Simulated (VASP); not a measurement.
# Si8NO14 (a cell with a defect) in VASP: further runs

Runs on Si8NO14 (a cell with a defect). Level: PBE+D3(BJ). Tasks: single point.

Everything below comes from runs of VASP 6.6.1. Logs are shortened: lines on timing, memory, paths and dates and some standing lists are left out, and cuts for length are marked.

## 1. The cell of the first run

The cell holds a defect, 23 atoms: a = 5.833 Å, b = 5.833 Å, c = 5.295 Å, α = 90.00°, β = 90.00°, γ = 90.00°.

## 2. Single point, PBE+D3(BJ)

Contents of INCAR:

```
PREC = Accurate ; ENCUT = 520
EDIFF = 1E-7 ; ISMEAR = 0
SIGMA = 0.02 ; LREAL = Auto
LASPH = T ; NELM = 60
ALGO = Normal ; ISIF = 2
LWAVE = F ; LCHARG = F
GGA = PE ; IVDW = 12
NELECT = 120.0 ; NBANDS = 78
```

Contents of KPOINTS:

```
regular mesh
0
Gamma
  3 3 3
```

Contents of POSCAR:

```
Si8NO14
1.0
   -4.1246000000     -4.1246000000      0.0000000000
    4.1246000000     -4.1246000000      0.0000000000
    0.0000000000      0.0000000000      5.2948000000
Si O N
8 14 1
Direct
    0.4993206614      0.5030070795     -0.0010053260
   -0.0006074528      0.4793186006      0.2507135303
    0.4994103671      0.5030153227      0.5024031125
   -0.0006920671      0.5513655870      0.7507180630
   -0.0005082917     -0.0224396305      0.0190637984
    0.4994483101      0.0126020705      0.2506740576
   -0.0005372642     -0.0224201135      0.4823141573
    0.4994976483      0.0064095912      0.7506929440
    0.1905160500      0.4858368084     -0.0068867568
   -0.0003422150      0.1830668428      0.2507031427
    0.8082063715      0.4857865005     -0.0068259424
   -0.0005475682      0.7834295447      0.2507061645
    0.1905216263      0.4858474761      0.5083395029
    0.8082119478      0.4857901372      0.5082142857
    0.6983549920      0.0129881685      0.0015794742
    0.4994045483      0.7025027881      0.2506940772
    0.3006319401      0.0128656112      0.0015299917
    0.4992165301      0.3133677205      0.2507033316
    0.6983355962      0.0129886534      0.4997892272
    0.4994670998      0.7014018329      0.7506923774
    0.3006116957      0.0128911894      0.4998341769
    0.4994020026      0.3079254958      0.7506987988
   -0.0005492654      0.8372842215      0.7506902999
```

Potentials or basis: VASP PAW PBE potentials, release 64 (Si, O, N).

Started as:

```console
> cat potpaw_PBE.64/Si/POTCAR potpaw_PBE.64/O/POTCAR potpaw_PBE.64/N/POTCAR > POTCAR
> mpirun -np 1 vasp_std > vasp.out
```

OUTCAR:

```text
PREC = Accurate
   ENCUT = 520
   EDIFF = 1E-7
   ISMEAR = 0
   LREAL = Auto
   LASPH = T
   NELM = 60
   ISIF = 2
   GGA = PE
   IVDW = 12
   NELECT = 120.0
 IVDW          = 12

 ion  position               nearest neighbor table
   1  0.499  0.503  0.999-  18 1.73  22 1.74  20 1.75  16 1.77   9 1.80  11 1.80   3 2.63   3 2.67

   2  0.999  0.479  0.251-  10 1.73  14 1.76  11 1.76   9 1.76  13 1.76  12 1.77   4 2.68   4 2.68

   3  0.499  0.503  0.502-  18 1.73  22 1.74  20 1.75  16 1.77  14 1.80  13 1.80   1 2.63   1 2.67

   4  0.999  0.551  0.751-  23 1.67  11 1.74  13 1.74   9 1.74  14 1.74   2 2.68   2 2.68   5 2.86
                             7 2.86
   5  0.999  0.978  0.019-  23 1.64  12 1.67  10 1.71  17 1.77  15 1.77   7 2.45   7 2.84   4 2.86

   6  0.499  0.013  0.251-  18 1.75  17 1.76  21 1.76  15 1.76  19 1.76  16 1.81   8 2.65   8 2.65

   7  0.999  0.978  0.482-  23 1.64  12 1.67  10 1.71  19 1.77  21 1.77   5 2.45   5 2.84   4 2.86

   8  0.499  0.006  0.751-  22 1.76  17 1.76  21 1.76  19 1.76  15 1.76  20 1.78   6 2.65   6 2.65

   9  0.191  0.486  0.993-   4 1.74   2 1.76   1 1.80
  10  1.000  0.183  0.251-   7 1.71   5 1.71   2 1.73
  11  0.808  0.486  0.993-   4 1.74   2 1.76   1 1.80
  12  0.999  0.783  0.251-   7 1.67   5 1.67   2 1.77
  13  0.191  0.486  0.508-   4 1.74   2 1.76   3 1.80
  14  0.808  0.486  0.508-   4 1.74   2 1.76   3 1.80
  15  0.698  0.013  0.002-   6 1.76   8 1.76   5 1.77
  16  0.499  0.703  0.251-   1 1.77   3 1.77   6 1.81
  17  0.301  0.013  0.002-   6 1.76   8 1.76   5 1.77
  18  0.499  0.313  0.251-   3 1.73   1 1.73   6 1.75
  19  0.698  0.013  0.500-   6 1.76   8 1.76   7 1.77
  20  0.499  0.701  0.751-   3 1.75   1 1.75   8 1.78
  21  0.301  0.013  0.500-   6 1.76   8 1.76   7 1.77
  22  0.499  0.308  0.751-   1 1.74   3 1.74   8 1.76
  23  0.999  0.837  0.751-   5 1.64   7 1.64   4 1.67

  LATTYP: Found a simple tetragonal cell.
 ALAT       =     5.8330652594
 C/A-ratio  =     0.9077217148

  Lattice vectors:

 A1 = (  -4.1246000000,  -4.1246000000,   0.0000000000)
 A2 = (   4.1246000000,  -4.1246000000,   0.0000000000)
 A3 = (   0.0000000000,   0.0000000000,   5.2948000000)

Analysis of symmetry for initial positions (statically):
=====================================================================
 Subroutine PRICEL returns:
 Original cell was already a primitive cell.

 Routine SETGRP: Setting up the symmetry group for a
 simple tetragonal supercell.

 Subroutine GETGRP returns: Found  1 space group operations
 (whereof  1 operations were pure point group operations)
 out of a pool of 16 trial point group operations.

The static configuration has the point symmetry C_1 .

Analysis of symmetry for dynamics (positions and initial velocities):
=====================================================================
 Subroutine PRICEL returns:
 Original cell was already a primitive cell.

 Routine SETGRP: Setting up the symmetry group for a
 simple tetragonal supercell.

 Subroutine GETGRP returns: Found  1 space group operations
 (whereof  1 operations were pure point group operations)
 out of a pool of 16 trial point group operations.

The dynamic configuration has the point symmetry C_1 .

 Subroutine INISYM returns: Found  1 space group operations
 (whereof  1 operations are pure point group operations),
 and found     1 'primitive' translations

----------------------------------------------------------------------------------------

                                     Primitive cell

  volume of cell :     180.1537

  direct lattice vectors                    reciprocal lattice vectors
    -4.124600000 -4.124600000  0.000000000    -0.121223876 -0.121223876  0.000000000
     4.124600000 -4.124600000  0.000000000     0.121223876 -0.121223876  0.000000000
     0.000000000  0.000000000  5.294800000     0.000000000  0.000000000  0.188864546

  length of vectors
     5.833065259  5.833065259  5.294800000     0.171436450  0.171436450  0.188864546

  position of ions in fractional coordinates (direct lattice)
     0.499320661  0.503007080  0.998994674
     0.999392547  0.479318601  0.250713530
     0.499410367  0.503015323  0.502403112
     0.999307933  0.551365587  0.750718063
     0.999491708  0.977560369  0.019063798
     0.499448310  0.012602071  0.250674058
[... 15 lines left out ...]
     0.499402003  0.307925496  0.750698799
     0.999450735  0.837284221  0.750690300

  ion indices of the primitive-cell ions
   primitive index   ion index
                 1           1
                 2           2
                 3           3
                 4           4
                 5           5
                 6           6
[... 15 lines left out ...]
                22          22
                23          23

----------------------------------------------------------------------------------------

 KPOINTS: regular mesh

Automatic generation of k-mesh.
 Grid dimensions read from file:
[... 66 lines left out ...]
   NUPDOWN=      -1.0000    fix difference up-down
   EMIN   =  10.00;   EMAX   =-10.00  energy-range for DOS
   EFERMI =   0.00;   METHOD = LEGACY
   ISMEAR =     0;   SIGMA  =   0.02  broadening in eV -4-tet -1-fermi 0-gaus
   EFERMI_NEDOS =   21; number of points for ismear=-14 and -15
   IALGO  =     38    algorithm
   IMIX   =      4    mixing-type and parameters
     AMIX     =   0.40;   BMIX     =  1.00
     AMIX_MAG =   1.60;   BMIX_MAG =  1.00
  volume/ion in A,a.u.               =       7.83        52.86
  Fermi-wavevector in a.u.,A,eV,Ry     =   1.429730  2.701799 27.812066  2.044129
  Thomas-Fermi vector in A             =   2.549652
   LORBIT       =      0    0 simple, 1 ext, 2 COOP (PROOUT), +10 PAW based schemes
   GGA     = PE    functional components
   LHFCALC =     F    Hartree Fock is set to
   AEXX    =    0.0000 exact exchange contribution
   IVDW    =    12    specifies the selected vdW correction
   LEPSILON=     F    determine dielectric tensor
   LRPA    =     F    only Hartree local field effects (RPA)
 non-spin polarized calculation
 Gauss-broadening in eV      SIGMA  =   0.02
  energy-cutoff  :      520.00
  volume of cell :      180.15
 maximum number of plane-waves:      4869
 NGX is ok and might be reduce to    48

 number of electron     119.9999988 magnetization

 Free energy of the ion-electron system (eV)
  ---------------------------------------------------
  ext. energy  EPLUGINS =         0.00000000
  ---------------------------------------------------
  free energy    TOTEN  =      -184.21367641 eV

  energy without entropy =     -184.21367641  energy(sigma->0) =     -184.21367641

 E-fermi :   8.9511     XC(G=0): -12.1384

 val. band max:        8.8211131577   @ k =   0.0000   0.0000   0.0000
 cond. band min:      11.2002901628   @ k =   0.0000   0.0000   0.0000
 fundamental gap:      2.3791770050
 Fermi energy:         8.9511199875

 k-point     1 :       0.0000    0.0000    0.0000
  band No.  band energies     occupation
      1     -14.3397      2.00000
      2     -12.8210      2.00000
      3     -12.5050      2.00000
      4     -11.5976      2.00000
      5     -11.5138      2.00000
      6     -11.2825      2.00000
[... 64 lines left out ...]
     71      18.0567      0.00000
     72      18.5201      0.00000

 k-point     2 :       0.3333    0.0000    0.0000
  band No.  band energies     occupation
      1     -14.0765      2.00000
      2     -13.3001      2.00000
      3     -12.3413      2.00000
      4     -11.5392      2.00000
      5     -11.5009      2.00000
      6     -11.4726      2.00000
[... 64 lines left out ...]
     71      17.8702      0.00000
     72      18.1705      0.00000

 k-point     3 :       0.0000    0.3333    0.0000
  band No.  band energies     occupation
      1     -14.0593      2.00000
      2     -13.2989      2.00000
      3     -12.4629      2.00000
      4     -11.7059      2.00000
      5     -11.5256      2.00000
      6     -11.2492      2.00000
[... 814 lines left out ...]
     71      18.7551      0.00000
     72      18.9390      0.00000

 k-point    14 :       0.3333   -0.3333    0.3333
  band No.  band energies     occupation
      1     -13.6190      2.00000
      2     -12.9317      2.00000
      3     -12.6530      2.00000
      4     -12.2064      2.00000
      5     -12.0330      2.00000
      6     -11.8026      2.00000
[... 64 lines left out ...]
     71      18.7552      0.00000
     72      18.9387      0.00000
 [bands above 72 left out]

------------------------ aborting loop because EDIFF is reached ----------------------------------------

 Edisp (eV)   -5.74018

 E8    (eV) :    -1.9878

  FORCE on cell =-STRESS in cart. coord.  units (eV):
  Direction    XX          YY          ZZ          XY          YZ          ZX
  --------------------------------------------------------------------------------------
  -------------------------------------------------------------------------------------
  Total       4.71878     4.67289    15.30588    -5.79758     0.00312    -0.00184
  in kB      41.96593    41.55787   136.12119   -51.56012     0.02775    -0.01641
  external pressure =       73.21 kB  Pullay stress =        0.00 kB

 VOLUME and BASIS-vectors are now :
 -----------------------------------------------------------------------------
  energy-cutoff  :      520.00
  volume of cell :      180.15
      direct lattice vectors                 reciprocal lattice vectors
    -4.124600000 -4.124600000  0.000000000    -0.121223876 -0.121223876  0.000000000
     4.124600000 -4.124600000  0.000000000     0.121223876 -0.121223876  0.000000000
     0.000000000  0.000000000  5.294800000     0.000000000  0.000000000  0.188864546

 POSITION                                       TOTAL-FORCE (eV/Angst)
 -----------------------------------------------------------------------------------
      0.01521     -4.13420      5.28948        -0.014729      0.010346     -0.003820
     -2.14510     -6.09909      1.32748        -0.009699      0.000727     -0.001027
      0.01487     -4.13461      2.66012        -0.007763      0.017901      0.002596
     -1.84758     -6.39591      3.97490         0.022897     -0.031853     -0.000497
     -0.09046     -8.15455      0.10094        -0.003609      0.001145     -0.051029
     -2.00805     -2.11200      1.32727         0.015275     -0.011470      0.003632
[... 15 lines left out ...]
     -0.78976     -3.32990      3.97480        -0.010415      0.010688      0.000543
     -0.66887     -7.57580      3.97475         0.002882      0.003330     -0.000347
 -----------------------------------------------------------------------------------
    total drift:                                0.007828     -0.007542     -0.003094

  FREE ENERGIE OF THE ION-ELECTRON SYSTEM (eV)
  ---------------------------------------------------
  free  energy   TOTEN  =      -189.9538563135 eV

  energy  without entropy=     -189.9538563135  energy(sigma->0) =     -189.95385631
```

It took 6.6 min on 1 thread of Oxide Virtual Turin-like, shared host; peak memory 0.32 GiB.

What came out:

| Property | Result |
| --- | --- |
| Free energy | -189.9539 eV |
| Largest force | 0.056 eV/Å |
| Dispersion energy per atom | -0.250 eV |

Forces in eV/Å, atoms in the order of the input:
```
Si  -0.015  0.010 -0.004
Si  -0.010  0.001 -0.001
Si  -0.008  0.018  0.003
Si   0.023 -0.032  0.000
Si  -0.004  0.001 -0.051
Si   0.015 -0.011  0.004
Si  -0.008  0.001  0.056
Si   0.007 -0.002 -0.002
O   -0.006 -0.017 -0.002
O    0.023 -0.006 -0.003
O    0.018  0.007 -0.003
O   -0.033  0.036 -0.002
O   -0.007 -0.017 -0.001
O    0.017  0.007  0.005
O   -0.015 -0.005 -0.003
O    0.013 -0.014  0.000
O    0.007  0.016 -0.004
O   -0.010 -0.001 -0.002
O   -0.017 -0.006  0.004
O    0.013 -0.014  0.001
O    0.002  0.015  0.006
O   -0.010  0.011  0.001
N    0.003  0.003  0.000
```

Levels at points of the mesh, in eV from the Fermi level:
```
           k point  band 56  band 57  band 58  band 59  band 60  band 61  band 62  band 63  band 64  band 65
(0.00, 0.00, 0.00)    -2.09    -1.89    -1.77    -1.23    -0.13     2.25     5.69     5.92     6.33     6.53
```

Caveat: the cell carries a net charge on a neutralising background, which shifts energy and pressure; the cell is charged against a uniform background, so pressure and absolute levels hang on convention.

## 3. Single point, PBE+D3(BJ)

Contents of INCAR:

```
ALGO = Normal
EDIFF = 1E-6
ENCUT = 520
GGA = PE
ISIF = 2
ISMEAR = 0
IVDW = 12
LASPH = T
LCHARG = F
LREAL = Auto
LWAVE = F
NBANDS = 78
NELECT = 120.0
NELM = 100
PREC = Accurate
SIGMA = 0.02
```

Contents of KPOINTS:

```
k-points
0
Gamma
  3 3 3
```

Contents of POSCAR:

```
Si8NO14
1.0
   -4.1246000000     -4.1246000000      0.0000000000
    4.1246000000     -4.1246000000      0.0000000000
    0.0000000000      0.0000000000      5.2948000000
Si O N
8 14 1
Direct
    0.4997394899      0.4969845561     -0.0004621515
   -0.0004378606      0.4947687048      0.2505656493
    0.4997154876      0.4969809194      0.5016174360
    0.0000829171      0.5589138341      0.7505716930
   -0.0013837705     -0.0063939534      0.0252264486
    0.4994738884      0.0010529506      0.2506021002
   -0.0015337245     -0.0063972264      0.4759513107
    0.4983248073     -0.0021239635      0.7505834026
    0.1899963633      0.4942164089     -0.0087230868
   -0.0009672453      0.1984787616      0.2505762257
    0.8096071134      0.4942691413     -0.0092313213
   -0.0008427484      0.7928441546      0.2505692377
    0.1899893323      0.4942115599      0.5098489084
    0.8096000824      0.4942645347      0.5103548765
    0.6949809679      0.0037539398      0.0080894462
    0.5000933424      0.6916670707      0.2505979452
    0.3037927314      0.0039988120      0.0089544459
    0.5002120206      0.3076609853      0.2506007781
    0.6949012025      0.0037638801      0.4930817028
    0.4994038210      0.6946278427      0.7505754703
    0.3037886098      0.0039956602      0.4922497545
    0.4994509771      0.3013643747      0.7505709375
    0.0009896717      0.8818399360      0.7505922792
```

Potentials or basis: VASP PAW PBE potentials, release 64 (Si, O, N).

Started as:

```console
> cat potpaw_PBE.64/Si/POTCAR potpaw_PBE.64/O/POTCAR potpaw_PBE.64/N/POTCAR > POTCAR
> mpirun -np 1 vasp_std > vasp.out
```

Wall time 6.2 min (1 thread of Oxide Virtual Turin-like, shared host); peak memory 0.32 GiB.

It converged, with:

* Free energy: -189.0816 eV
* Largest force: 5.021 eV/Å
* Dispersion energy per atom: -0.250 eV

Forces on the atoms (eV/Å):
```
Si   0.060 -0.070 -0.034
Si  -0.073  0.075  0.002
Si   0.059 -0.071  0.037
Si   2.016 -2.006 -0.001
Si  -0.188  0.130 -0.522
Si   0.207 -0.211 -0.006
Si  -0.197  0.123  0.520
Si   0.080 -0.140  0.003
O   -0.054 -0.001  0.039
O   -0.157  0.160  0.003
O    0.006  0.059  0.042
O    0.095 -0.092  0.004
O   -0.053 -0.001 -0.035
O    0.007  0.057 -0.041
O    0.147 -0.415 -0.293
O    0.294 -0.274 -0.003
O    0.434 -0.139 -0.310
O    0.044 -0.029 -0.004
O    0.134 -0.425  0.293
O    0.161 -0.157  0.001
O    0.438 -0.133  0.306
O    0.043 -0.042  0.004
N   -3.500  3.601 -0.004
```

Levels at points of the mesh, in eV from the Fermi level:
```csv
k point,band 56,band 57,band 58,band 59,band 60,band 61,band 62,band 63,band 64,band 65
"(0.00, 0.00, 0.00)",-2.53,-2.30,-2.29,-1.55,-0.21,2.23,5.09,5.69,5.88,6.19
```

Caveat: the cell carries a net charge on a neutralising background, which shifts energy and pressure; the cell is charged against a uniform background, so pressure and absolute levels hang on convention.

## 4. Single point, PBE+D3(BJ)

Contents of INCAR:

```
PREC = Accurate ; ENCUT = 520
EDIFF = 1E-6 ; ISMEAR = 0
SIGMA = 0.02 ; LREAL = Auto
LASPH = True ; NELM = 100
ALGO = Normal ; ISIF = 2
LWAVE = False ; LCHARG = False
GGA = PE ; IVDW = 12
NBANDS = 78 ; NELECT = 120.0
```

Contents of KPOINTS:

```
Automatic mesh
0
Gamma
  3 3 3
```

Contents of POSCAR:

```
Si8NO14
1.0
   -4.1246000000     -4.1246000000      0.0000000000
    4.1246000000     -4.1246000000      0.0000000000
    0.0000000000      0.0000000000      5.2948000000
Si O N
8 14 1
Direct
    0.4998299229      0.4985100373     -0.0003367455
   -0.0003208796      0.4985820443      0.2504542192
    0.4997984047      0.4985076129      0.5012582156
    0.0002401445      0.5301574698      0.7504338219
   -0.0017565340     -0.0013560103      0.0309864395
    0.4995592300      0.0004031906      0.2504868928
   -0.0020038307     -0.0013572225      0.4699612828
    0.4979333754     -0.0011913883      0.7504712170
    0.1899161131      0.4971410561     -0.0092564403
   -0.0008296562      0.2038966203      0.2504630959
    0.8099292053      0.4971754837     -0.0097931933
   -0.0007591039      0.7935811958      0.2504581854
    0.1898795035      0.4971379043      0.5101427816
    0.8099484799      0.4971722106      0.5106759462
    0.6931275760      0.0019521893      0.0115403792
    0.5003143335      0.6901133443      0.2504780162
    0.3060056733      0.0020979004      0.0126427816
    0.5003771275      0.3094165495      0.2504806603
    0.6930292634      0.0019586142      0.4893897787
    0.4995060127      0.6948667750      0.7504651734
    0.3060014304      0.0020936576      0.4883478129
    0.4995319546      0.3031247879      0.7504617738
    0.0019244290      0.9406707317      0.7504787716
```

Started as:

```console
> cat potpaw_PBE.64/Si/POTCAR potpaw_PBE.64/O/POTCAR potpaw_PBE.64/N/POTCAR > POTCAR
> mpirun -np 1 vasp_std > vasp.out
```

It took 6 min on 1 thread of Oxide Virtual Turin-like, shared host; peak memory 0.32 GiB.

Results (log left out):

```
Free energy                : -186.5305 eV
Largest force              : 4.742 eV/Å
Dispersion energy per atom : -0.250 eV
```

Forces in eV/Å, atoms in the order of the input:
```
Si   0.017 -0.035 -0.020
Si   0.038 -0.031 -0.004
Si   0.015 -0.035  0.022
Si   1.920 -1.897  0.005
Si   0.011 -0.045 -0.268
Si   0.132 -0.151 -0.006
Si   0.002 -0.053  0.270
Si   0.019 -0.077  0.003
O   -0.080  0.035  0.037
O    0.012 -0.003  0.002
O   -0.033  0.080  0.034
O    0.084 -0.074  0.003
O   -0.088  0.029 -0.034
O   -0.027  0.087 -0.031
O    0.176 -0.286 -0.100
O    0.165 -0.148 -0.002
O    0.304 -0.175 -0.102
O    0.053 -0.041 -0.003
O    0.161 -0.300  0.105
O    0.084 -0.079 -0.001
O    0.309 -0.169  0.098
O    0.031 -0.029  0.001
N   -3.308  3.398 -0.008
```

Levels at points of the mesh, in eV from the Fermi level:
| k point | band 58 | band 59 | band 60 | band 61 | band 62 | band 63 |
| --- | --- | --- | --- | --- | --- | --- |
| (0.00, 0.00, 0.00) | -2.92 | -2.29 | -0.37 | 1.38 | 4.03 | 4.15 |

Caveat: the cell carries a net charge on a neutralising background, which shifts energy and pressure; the cell is charged against a uniform background, so pressure and absolute levels hang on convention.
